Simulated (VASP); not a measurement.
Here is a VASP 6.6.1 calculation.

File INCAR:

```
SYSTEM = Ag2O
ALGO     = Normal         ! electronic algorithm
EDIFF    = 1E-6           ! SCF threshold, eV
ENCUT    = 600            ! plane-wave cutoff, eV
GGA      = PE             ! functional
GGA_COMPAT= .FALSE.      
ISIF     = 2              ! what is computed and relaxed
ISMEAR   = -1             ! smearing method
LASPH    = .TRUE.         ! aspherical terms in the spheres
LCHARG   = .FALSE.        ! write CHGCAR
LREAL    = .FALSE.        ! projectors in reciprocal space
LWAVE    = .FALSE.        ! write WAVECAR
NBANDS   = 37             ! bands
NELM     = 120            ! most SCF steps
PREC     = Accurate       ! precision mode
SIGMA    = 0.02           ! smearing width, eV
```

File KPOINTS:

```
k-points
0
G
  4 4 4
  0 0 0
```

Contents of POSCAR:

```
Ag2O
1.0
    4.7635260760      0.0000000000      0.0000000000
    0.0000000000      4.7635260760      0.0000000000
    0.0000000000      0.0000000000      4.7635260760
Ag O
4 2
Direct
    0.2500000000      0.2500000000      0.2500000000
    0.2500000000      0.7500000000      0.7500000000
    0.7500000000      0.7500000000      0.2500000000
    0.7500000000      0.2500000000      0.7500000000
    0.0000000000      0.0000000000      0.0000000000
    0.5000000000      0.5000000000      0.5000000000
```

Potentials or basis: VASP PAW PBE potentials, release 64 (Ag, O).

The run is started by

```bash
$ cat potpaw_PBE.64/Ag/POTCAR potpaw_PBE.64/O/POTCAR > POTCAR
$ mpirun -np 1 vasp_std > vasp.out
```

What does it give for the band gap on the k mesh?

Zero (filled and empty bands touch).

Estimate the pressure.

2.2 GPa.

Caveat: semilocal functionals underestimate gaps, and a narrow one can read as zero.

Time and hardware: the PBE single point behind this (6 atoms in its input) needed 43 s of wall time on one MPI rank of Intel Xeon 6975P-C (Granite Rapids). The host was shared with other jobs, which can slow a run.
